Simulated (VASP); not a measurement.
The system is Be2H.

```
CELL_PARAMETERS angstrom
3.31368 0.00000 0.00000
-1.65684 2.86973 0.00000
0.00000 0.00000 4.29068
ATOMIC_POSITIONS crystal
Be 0.50000 0.00000 0.00000
Be 0.00000 0.50000 0.00000
Be 0.50000 0.50000 0.00000
Be 0.00000 0.00000 0.00000
H 0.00000 0.00000 0.28739
H 0.00000 0.00000 0.71261
```

The cell was generated, and may not be a known phase.

| Item | Value |
| --- | --- |
| Program | VASP 6.6.1 |
| Task | relaxation of cell and atoms |
| Functional | PBE |
| Potentials or basis | VASP PAW PBE potentials, release 64 (Be, H) |
| Cutoff | 600 eV |
| k mesh | 6 × 6 × 4 |
| Occupations | gaussian, width 0.1 eV |
| Spin | no spin polarisation |

At the start: pressure 97.0 GPa; volume 6.80 Å³/atom.

Problem. How do energy, volume and symmetry change on relaxing?

Solution. Over 58 steps the energy falls by 1547.2 meV/atom and the volume is 16.75 Å³/atom (+146.3 %); space group P6/mmm (No. 191, to 0.1 Å) before and after.

The path:
| step | energy change (eV) | largest force (eV/Å) | pressure (GPa) | volume (Å³) |
| --- | --- | --- | --- | --- |
| 1 | 0.0000 | 1.2813 | 97.00 | 40.80 |
| 3 | -8.1910 | 0.8030 | -0.61 | 72.43 |
| 5 | -8.2721 | 0.4187 | 0.12 | 71.47 |
| 7 | -8.2881 | 0.1520 | -0.59 | 72.27 |
| 9 | -8.3259 | 0.3359 | -0.53 | 70.39 |
| 11 | -8.5760 | 0.7677 | 2.67 | 62.02 |
| 13 | -8.5822 | 0.7002 | 2.97 | 61.70 |
| 15 | -8.5788 | 0.0207 | 4.88 | 60.28 |
| 17 | -8.5908 | 0.5989 | 4.05 | 60.81 |
| 19 | -8.6202 | 0.4415 | 3.82 | 61.23 |
| 21 | -8.6746 | 1.2246 | 3.47 | 63.14 |
| 23 | -8.7024 | 0.6269 | 3.04 | 63.33 |
| 25 | -8.8349 | 0.3687 | 0.01 | 68.36 |
| 27 | -8.8719 | 0.7543 | -1.94 | 73.20 |
| 29 | -9.0954 | 0.6104 | 0.55 | 77.82 |
| 31 | -9.1396 | 0.9630 | 2.17 | 79.69 |
| 33 | -9.1608 | 1.0621 | 2.47 | 81.18 |
| 35 | -9.2127 | 0.2277 | 3.24 | 90.97 |
| 37 | -9.2430 | 0.0425 | 2.18 | 90.51 |
| 39 | -9.2731 | 0.4308 | -0.06 | 95.04 |
| 41 | -9.2764 | 0.0431 | -0.07 | 95.51 |
| 43 | -9.2769 | 0.0034 | 0.10 | 95.31 |
| 45 | -9.2775 | 0.0463 | 0.25 | 95.27 |
| 47 | -9.2778 | 0.2191 | 0.57 | 95.77 |
| 49 | -9.2783 | 0.1027 | 0.44 | 95.64 |
| 51 | -9.2796 | 0.0455 | 0.42 | 96.29 |
| 53 | -9.2811 | 0.1694 | 0.36 | 98.87 |
| 55 | -9.2822 | 0.0352 | 0.32 | 98.87 |
| 57 | -9.2828 | 0.0981 | 0.22 | 99.93 |
| 58 | -9.2832 | 0.0056 | 0.07 | 100.49 |

Final structure:
```cif
data_structure
_symmetry_space_group_name_H-M 'P 1'
_symmetry_Int_Tables_number 1
_cell_length_a 4.2431
_cell_length_b 4.2431
_cell_length_c 6.4453
_cell_angle_alpha 90.000
_cell_angle_beta 90.000
_cell_angle_gamma 120.000
_cell_volume 100.49
loop_
_atom_site_label
_atom_site_type_symbol
_atom_site_fract_x
_atom_site_fract_y
_atom_site_fract_z
_atom_site_occupancy
Be1 Be 0.50000 0.00000 0.00000 1
Be2 Be 0.00000 0.50000 0.00000 1
Be3 Be 0.50000 0.50000 0.00000 1
Be4 Be 0.00000 0.00000 0.00000 1
H1 H 0.00000 0.00000 0.44169 1
H2 H 0.00000 0.00000 0.55831 1
```

Caveat: the k points lie up to 0.28 Å⁻¹ apart in the final cell, too coarse for converged energies and pressures of a metal; the volume moved by over 15 % at a fixed basis, so the end points are rough.

Run time: the PBE cell relaxation behind this (6 atoms in its input) took 7.2 min of wall time on one MPI rank of Intel Xeon 8259CL. Launch command: `mpirun -np 1 vasp_std > vasp.out`. The host was shared with other jobs, which can slow a run.
